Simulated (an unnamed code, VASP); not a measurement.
**Two plane-wave programs on SiO2**

The input INCAR:

```
SYSTEM = SiO2
PREC     = Accurate       ! precision mode
ENCUT    = 520            ! plane-wave cutoff, eV
EDIFF    = 1E-6           ! SCF threshold, eV
ISMEAR   = 0              ! smearing method
SIGMA    = 0.1            ! smearing width, eV
LREAL    = .False.        ! projectors in reciprocal space
LASPH    = .True.         ! aspherical terms in the spheres
NELM     = 60             ! most SCF steps
ALGO     = Normal         ! electronic algorithm
ISIF     = 2              ! what is computed and relaxed
LWAVE    = .False.        ! write WAVECAR
LCHARG   = .True.         ! write CHGCAR
GGA      = PE             ! functional
LELF     = .True.         ! ELF
LVHAR    = .True.       
NBANDS   = 44             ! bands
```

File KPOINTS:

```
regular mesh
0
Gamma
  4 4 4
  0 0 0
```

POSCAR

```
SiO2
1.0
   -4.4615023800      4.4615023800      2.6776922900
    4.4615023800     -4.4615023800      2.6776922900
    4.4615023800      4.4615023800     -2.6776922900
Si O
4 8
Direct
    0.6804985700      0.6804985700      0.3609971300
    0.3195014300      0.3195014300      0.6390028700
    0.3195014300      0.6804985700      0.0000000000
    0.6804985700      0.3195014300      0.0000000000
    0.5000000000      0.5000000000      0.5000000000
    0.0000000000      0.0000000000      0.5000000000
    0.5154929200      0.6444634800      0.1599564100
    0.6444634800      0.4845070800      0.1289705600
    0.3555365200      0.5154929200      0.8710294400
    0.4845070800      0.3555365200      0.8400435900
    0.0000000000      0.5000000000      0.0000000000
    0.5000000000      0.0000000000      0.0000000000
```

Input for the unnamed code:

```yaml
crystal:
  lattice:
    - [-4.46150238, 4.46150238, 2.67769229]
    - [4.46150238, -4.46150238, 2.67769229]
    - [4.46150238, 4.46150238, -2.67769229]
  atoms:
    - { symbol: Si, position: [0.68049857, 0.68049857, 0.36099713] }
    - { symbol: Si, position: [0.31950143, 0.31950143, 0.63900287] }
    - { symbol: Si, position: [0.31950143, 0.68049857, 0.0] }
    - { symbol: Si, position: [0.68049857, 0.31950143, 0.0] }
    - { symbol: O, position: [0.5, 0.5, 0.5] }
    - { symbol: O, position: [0.0, 0.0, 0.5] }
    - { symbol: O, position: [0.51549292, 0.64446348, 0.15995641] }
    - { symbol: O, position: [0.64446348, 0.48450708, 0.12897056] }
    - { symbol: O, position: [0.35553652, 0.51549292, 0.87102944] }
    - { symbol: O, position: [0.48450708, 0.35553652, 0.84004359] }
    - { symbol: O, position: [0.0, 0.5, 0.0] }
    - { symbol: O, position: [0.5, 0.0, 0.0] }
basis:
  ecutwfc: 420
kpoints:
  mp_grid: { grid: [4, 4, 4] }
hamiltonian:
  xc: pbe
scf:
  occupations: { method: gaussian, width: 0.1 }
  lower_state_search: "off"
output:
  forces: true
  stress: true
  eigenvalues: true
```

Alike in both runs: task single point; functional PBE; k mesh 4 × 4 × 4; occupations gaussian, width 0.1 eV; no spin polarisation.

```csv
,VASP,unnamed code
version,VASP 6.6.1,unnamed code
potentials or method,"VASP PAW PBE potentials, release 64 (Si, O)","scalar-relativistic, plane waves, PAW"
plane-wave cutoff (eV),520,420
valence electrons in the cell,64,64
```

```tsv
	VASP	unnamed code	unnamed code less VASP
gap on the k mesh at the Fermi level (eV)	1.30	1.34	+0.033
least direct gap on the mesh (eV)	2.06	2.09	+0.028
pressure (GPa)	18.3	18.2	-0.07
traceless stress, the component that is largest in VASP (GPa)	-15.53	-15.48	+0.050
rms of the force components (eV/Å)	4.446	4.429	-0.0170
```

Atom by atom the forces differ by 0.044 eV/Å (rms over components).

Cost of the runs:

|  | unnamed code | VASP |
| --- | --- | --- |
| wall time | 7.9 s | not given |
| run on | 1 thread | 1 core |
| processor | Intel Xeon Platinum 8259CL (Skylake/Cascade Lake) | Intel Xeon 8259CL |
| launch command | `dft run input.yaml --threads 1 --pin off --max-ram 2560MiB --backend cpu --events-out ev --progress --plain --runs-dir out` | `mpirun -np 1 vasp_std > vasp.out` |

Each run was timed once on a shared host, so it is rough. A time includes anything else that the run computed. The unnamed code was a development build.
